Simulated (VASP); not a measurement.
# SnS2 (P-3m1) in VASP: single point with PBE0

Aim: the single point of SnS2 with PBE0.

All numbers are computed with VASP 6.6.1; they aren't measurements. Logs are shortened: lines on timing, memory, paths and dates and some standing lists are left out, and cuts for length are marked.

### 1 The cell of the first run

Symmetry: P-3m1, No. 164, trigonal system. The conventional cell has a = 3.661 Å, b = 3.661 Å, c = 5.962 Å, α = 90.00°, β = 90.00°, γ = 120.00°. Within 3.4 Å of Sn (site symmetry -3m) lie 6 S at 2.57 Å. Within 3.4 Å of S (site symmetry 3m) lie 3 Sn at 2.57 Å.

### 2 Single point, PBE0

The input, POSCAR:

```
SnS2
1.0
    3.6607565998      0.0000000000      0.0000000000
   -1.8303782999      3.1703082125      0.0000000000
    0.0000000000      0.0000000000      5.9617937781
Sn S
1 2
Direct
    0.0000000000      0.0000000000      0.0000000000
    0.3333333333      0.6666666667      0.2455909578
    0.6666666667      0.3333333333      0.7544090422
```

The input, INCAR.step1:

```
SYSTEM = SnS2
PREC = Accurate
ENCUT = 400
EDIFF = 1E-5
ISMEAR = 0
SIGMA = 0.01
LREAL = .FALSE.
LASPH = .TRUE.
NELM = 120
ALGO = Normal
ISIF = 2
LWAVE = .TRUE.
GGA = PE
NBANDS = 20
GGA_COMPAT = .FALSE.
KPAR = 4
```

The input, INCAR.step2:

```
SYSTEM = SnS2
PREC = Accurate
ENCUT = 400
EDIFF = 1E-6
ISMEAR = 0
SIGMA = 0.01
LREAL = .FALSE.
LASPH = .TRUE.
NELM = 120
ALGO = Normal
ISIF = 2
LWAVE = .FALSE.
LCHARG = .TRUE.
GGA = PE
LHFCALC = .TRUE.
AEXX = 0.25
PRECFOCK = Normal
LVHAR = .TRUE.
ISTART = 1
NBANDS = 20
GGA_COMPAT = .FALSE.
KPAR = 4
```

The input, KPOINTS:

```
Automatic mesh
0
G
  6 6 4
  0 0 0
```

Potentials or basis: VASP PAW PBE potentials, release 64 (Sn_d, S).

The run is started by

```console
$ cat potpaw_PBE.64/Sn_d/POTCAR potpaw_PBE.64/S/POTCAR > POTCAR
$ cp INCAR.step1 INCAR
$ mpirun -np 4 vasp_std > vasp.out
$ cp INCAR.step2 INCAR
$ mpirun -np 4 vasp_std > vasp.out
```

OUTCAR:

```text
SYSTEM = SnS2
   PREC = Accurate
   ENCUT = 400
   EDIFF = 1E-6
   ISMEAR = 0
   LREAL = .FALSE.
   LASPH = .TRUE.
   NELM = 120
   ISIF = 2
   GGA = PE
   LHFCALC = .TRUE.
   AEXX = 0.25
   PRECFOCK = Normal
   ISTART = 1

 ion  position               nearest neighbor table
   1  0.000  0.000  0.000-   2 2.57   3 2.57   3 2.57   2 2.57   3 2.57   2 2.57
   2  0.333  0.667  0.246-   1 2.57   1 2.57   1 2.57
   3  0.667  0.333  0.754-   1 2.57   1 2.57   1 2.57

  LATTYP: Found a hexagonal cell.
 ALAT       =     3.6607565998
 C/A-ratio  =     1.6285687441

  Lattice vectors:

 A1 = (   3.6607565998,   0.0000000000,   0.0000000000)
 A2 = (  -1.8303782999,   3.1703082125,   0.0000000000)
 A3 = (   0.0000000000,   0.0000000000,   5.9617937781)

Analysis of symmetry for initial positions (statically):
=====================================================================
 Subroutine PRICEL returns:
 Original cell was already a primitive cell.

 Routine SETGRP: Setting up the symmetry group for a
 hexagonal supercell.

 Subroutine GETGRP returns: Found 12 space group operations
 (whereof 12 operations were pure point group operations)
 out of a pool of 24 trial point group operations.

The static configuration has the point symmetry D_3d.

Analysis of symmetry for dynamics (positions and initial velocities):
=====================================================================
 Subroutine PRICEL returns:
 Original cell was already a primitive cell.

 Routine SETGRP: Setting up the symmetry group for a
 hexagonal supercell.

 Subroutine GETGRP returns: Found 12 space group operations
 (whereof 12 operations were pure point group operations)
 out of a pool of 24 trial point group operations.

The dynamic configuration has the point symmetry D_3d.

 Subroutine INISYM returns: Found 12 space group operations
 (whereof 12 operations are pure point group operations),
 and found     1 'primitive' translations

----------------------------------------------------------------------------------------

                                     Primitive cell

  volume of cell :      69.1909

  direct lattice vectors                    reciprocal lattice vectors
     3.660756600  0.000000000  0.000000000     0.273167574  0.157713372  0.000000000
    -1.830378300  3.170308213  0.000000000     0.000000000  0.315426745  0.000000000
     0.000000000  0.000000000  5.961793778     0.000000000  0.000000000  0.167734752

  length of vectors
     3.660756600  3.660756600  5.961793778     0.315426745  0.315426745  0.167734752

  position of ions in fractional coordinates (direct lattice)
     0.000000000  0.000000000  0.000000000
     0.333333333  0.666666667  0.245590958
     0.666666667  0.333333333  0.754409042

  ion indices of the primitive-cell ions
   primitive index   ion index
                 1           1
                 2           2
                 3           3

----------------------------------------------------------------------------------------

 KPOINTS: Automatic mesh

Automatic generation of k-mesh.
 Grid dimensions read from file:
 generate k-points for:    6    6    4

 Generating k-lattice:

  Cartesian coordinates                     Fractional coordinates (reciprocal lattice)
     0.045527929  0.026285562  0.000000000     0.166666667  0.000000000  0.000000000
     0.000000000  0.052571124  0.000000000     0.000000000  0.166666667  0.000000000
     0.000000000  0.000000000  0.041933688     0.000000000  0.000000000  0.250000000

  Length of vectors
     0.052571124  0.052571124  0.041933688

  Shift w.r.t. Gamma in fractional coordinates (k-lattice)
     0.000000000  0.000000000  0.000000000

 Subroutine IBZKPT returns following result:
 ===========================================

 Found     24 irreducible k-points:

 Following reciprocal coordinates:
            Coordinates               Weight
  0.000000  0.000000  0.000000      1.000000
  0.166667  0.000000  0.000000      6.000000
  0.333333 -0.000000  0.000000      6.000000
  0.500000  0.000000  0.000000      3.000000
  0.166667  0.166667  0.000000      6.000000
  0.333333  0.166667  0.000000     12.000000
[... 16 lines left out ...]
  0.333333  0.166667  0.500000     12.000000
  0.333333  0.333333  0.500000      2.000000
   k-points           NKPTS =     24   k-points in BZ     NKDIM =    144   number of bands    NBANDS=     20
   number of dos      NEDOS =    301   number of ions     NIONS =      3
   total plane-waves  NPLWV =  23040
   dimension x,y,z NGX =    24 NGY =   24 NGZ =   40
   dimension x,y,z NGXF=    48 NGYF=   48 NGZF=   80
   ions per type =               1   2
   NGX,Y,Z   is equivalent  to a cutoff of  10.90, 10.90, 11.15 a.u.
   NGXF,Y,Z  is equivalent  to a cutoff of  21.80, 21.80, 22.31 a.u.
 SYSTEM =  SnS2
   PREC   = accura    normal or accurate (medium, high low for compatibility)
   ISTART =      1    job   : 0-new  1-cont  2-samecut
   ICHARG =      0    charge: 1-file 2-atom 10-const
   ISPIN  =      1    spin polarized calculation?
   LNONCOLLINEAR =      F non collinear calculations
   LSORBIT =      F    spin-orbit coupling
   LASPH  =      T    aspherical Exc in radial PAW
   ENCUT  =  400.0 eV  29.40 Ry    5.42 a.u.   5.97  5.97  9.72*2*pi/ulx,y,z
   NELM   =    120;   NELMIN=  2; NELMDL=  0     # of ELM steps
   EDIFF  = 0.1E-05   stopping-criterion for ELM
   LREAL  =      F    real-space projection
   EDIFFG = 0.1E-04   stopping-criterion for IOM
   NSW    =      0    number of steps for IOM
   IBRION =     -1    ionic relax: 0-MD 1-quasi-New 2-CG
   NFREE  =      0    steps in history (QN), initial steepest desc. (CG)
   ISIF   =      2    stress and relaxation
   ISYM   =      3    0-nonsym 1-usesym 2-fastsym
   POTIM  = 0.5000    time-step for ionic-motion
   TEBEG  =    0.0;   TEEND  =   0.0 temperature during run
   PSTRESS=    0.0 pullay stress
   NELECT =      26.0000    total number of electrons
   NUPDOWN=      -1.0000    fix difference up-down
   EMIN   =  10.00;   EMAX   =-10.00  energy-range for DOS
   EFERMI =   0.00;   METHOD = LEGACY
   ISMEAR =     0;   SIGMA  =   0.01  broadening in eV -4-tet -1-fermi 0-gaus
   EFERMI_NEDOS =   21; number of points for ismear=-14 and -15
   IALGO  =     38    algorithm
   IMIX   =      1    mixing-type and parameters
     AMIX     =   0.40;   BMIX     =  1.00
     AMIX_MAG =   1.60;   BMIX_MAG =  1.00
  volume/ion in A,a.u.               =      23.06       155.64
  Fermi-wavevector in a.u.,A,eV,Ry     =   1.181362  2.232450 18.988498  1.395615
  Thomas-Fermi vector in A             =   2.317636
   LORBIT       =      0    0 simple, 1 ext, 2 COOP (PROOUT), +10 PAW based schemes
   GGA     = PE    functional components
   LHFCALC =     T    Hartree Fock is set to
   PRECFOCK=normal    Normal, Fast or Accurate (Low or Medium for compatibility)
   ENCUT4O =  -1.0   cutoff for four orbital integrals eV
   NKREDX  =     1    reduce k-point grid by
   NKREDY  =     1    reduce k-point grid by
   NKREDZ  =     1    reduce k-point grid by
   AEXX    =    0.2500 exact exchange contribution
   HFSCREEN=    0.0000 screening length (either q_TF or 0.3 A-1)
   HFSCREENC=   0.0000 screening length for correlation (either q_TF or 0.3 A-1)
   ENCUTFOCK=  -1.0 apply spherical cutoff to Coloumb kernel
   IVDW    =     0    specifies the selected vdW correction
   LEPSILON=     F    determine dielectric tensor
   LRPA    =     F    only Hartree local field effects (RPA)
 non-spin polarized calculation
 Gauss-broadening in eV      SIGMA  =   0.01
  energy-cutoff  :      400.00
  volume of cell :       69.19
 maximum number of plane-waves:      1272
  NGX = 18; NGY = 18; NGZ = 30

 number of electron      26.0000001 magnetization

 Free energy of the ion-electron system (eV)
  ---------------------------------------------------
  ext. energy  EPLUGINS =         0.00000000
  ---------------------------------------------------
  free energy    TOTEN  =       -17.75298301 eV

  energy without entropy =      -17.75298301  energy(sigma->0) =      -17.75298301

 E-fermi :   3.4460     XC(G=0):  -7.5107

 val. band max:        3.3904517592   @ k =   0.0000   0.0000   0.0000
 cond. band min:       6.5016798773   @ k =   0.5000   0.0000   0.2500
 fundamental gap:      3.1112281180
 Fermi energy:         3.4460319395

 k-point     1 :       0.0000    0.0000    0.0000
  band No.  band energies     occupation
      1     -19.4532      2.00000
      2     -19.4532      2.00000
      3     -19.3909      2.00000
      4     -19.3650      2.00000
      5     -19.3650      2.00000
      6     -11.6886      2.00000
[... 12 lines left out ...]
     19      14.9089      0.00000
     20      14.9089      0.00000

 k-point     2 :       0.1667    0.0000    0.0000
  band No.  band energies     occupation
      1     -19.4737      2.00000
      2     -19.4414      2.00000
      3     -19.3813      2.00000
      4     -19.3706      2.00000
      5     -19.3606      2.00000
      6     -11.3573      2.00000
[... 12 lines left out ...]
     19      14.3931      0.00000
     20      15.2343      0.00000

 k-point     3 :       0.3333   -0.0000    0.0000
  band No.  band energies     occupation
      1     -19.5184      2.00000
      2     -19.4281      2.00000
      3     -19.3925      2.00000
      4     -19.3475      2.00000
      5     -19.3412      2.00000
      6     -10.4574      2.00000
[... 12 lines left out ...]
     19      14.7544      0.00000
     20      15.7075      0.00000

 k-point     4 :       0.5000    0.0000    0.0000
  band No.  band energies     occupation
      1     -19.5413      2.00000
      2     -19.4258      2.00000
      3     -19.3997      2.00000
      4     -19.3335      2.00000
      5     -19.3268      2.00000
      6      -9.6496      2.00000
[... 429 lines left out ...]
 k-point    23 :       0.3333    0.1667    0.5000
  band No.  band energies     occupation
      1     -19.5194      2.00000
      2     -19.4441      2.00000
      3     -19.3861      2.00000
      4     -19.3477      2.00000
      5     -19.3310      2.00000
      6      -9.6399      2.00000
[... 12 lines left out ...]
     19      14.6443      0.00000
     20      15.6357      0.00000

 k-point    24 :       0.3333    0.3333    0.5000
  band No.  band energies     occupation
      1     -19.4849      2.00000
      2     -19.4849      2.00000
      3     -19.3599      2.00000
      4     -19.3599      2.00000
      5     -19.3397      2.00000
      6      -9.0331      2.00000
[... 12 lines left out ...]
     19      14.9455      0.00000
     20      15.0176      0.00000

------------------------ aborting loop because EDIFF is reached ----------------------------------------

  FORCE on cell =-STRESS in cart. coord.  units (eV):
  Direction    XX          YY          ZZ          XY          YZ          ZX
  --------------------------------------------------------------------------------------
  -------------------------------------------------------------------------------------
  Total       -0.2107240     -0.2107240     -0.1861863     -0.0000000      0.0000000      0.0000000
  in kB       -4.8794994     -4.8794994     -4.3113075     -0.0000000      0.0000000      0.0000000
  external PRESSURE =      -4.6901021 kB  Pullay stress =       0.0000000 kB

 VOLUME and BASIS-vectors are now :
 -----------------------------------------------------------------------------
  energy-cutoff  :      400.00
  volume of cell :       69.19
      direct lattice vectors                 reciprocal lattice vectors
     3.660756600  0.000000000  0.000000000     0.273167574  0.157713372  0.000000000
    -1.830378300  3.170308213  0.000000000     0.000000000  0.315426745  0.000000000
     0.000000000  0.000000000  5.961793778     0.000000000  0.000000000  0.167734752

 POSITION                                       TOTAL-FORCE (eV/Angst)
 -----------------------------------------------------------------------------------
      0.00000      0.00000      0.00000         0.000000      0.000000      0.000000
     -0.00000      2.11354      1.46416        -0.000000      0.000000     -0.290370
      1.83038      1.05677      4.49763         0.000000      0.000000      0.290370
 -----------------------------------------------------------------------------------
    total drift:                                0.000000     -0.000000     -0.000000

  FREE ENERGIE OF THE ION-ELECTRON SYSTEM (eV)
  ---------------------------------------------------
  free  energy   TOTEN  =       -17.7529830081 eV

  energy  without entropy=      -17.7529830081  energy(sigma->0) =      -17.75298301
```

Run time: 24 min. Hardware: 4 MPI ranks of Oxide Virtual Turin-like, shared host; peak memory 0.16 GiB.

What came out:

```yaml
Free_energy: -17.7530 eV
Pressure: -0.5 GPa
Largest_force: 0.290 eV/Å
Band_gap_on_the_k_mesh: 3.11 eV (least direct gap 3.48 eV)
```

Forces in eV/Å, atoms in the order of the input:
```
Sn   0.000  0.000  0.000
S    0.000  0.000 -0.290
S    0.000  0.000  0.290
```

Levels at points of the mesh, in eV from the valence-band top:
| k point | band 11 | band 12 | band 13 | band 14 | band 15 | band 16 |
| --- | --- | --- | --- | --- | --- | --- |
| (0.00, 0.00, 0.00) | -0.25 | -0.25 | 0.00 | 3.65 | 5.39 | 7.33 |
| (0.50, 0.00, 0.00) | -2.67 | -0.93 | -0.21 | 3.31 | 6.31 | 7.82 |
| (0.00, 0.00, 0.50) | -0.69 | -0.13 | -0.13 | 4.81 | 5.46 | 7.08 |
| (0.50, 0.00, 0.50) | -1.92 | -0.69 | -0.53 | 3.14 | 6.53 | 7.50 |

Caveat: the PAW data sets were made with another functional, which shifts forces and pressure a little; spin-orbit coupling is left out, which moves the levels of the heavy elements; this functional lacks dispersion, which binds layers or chains, so the pressure and a relaxed spacing across them are unreliable.
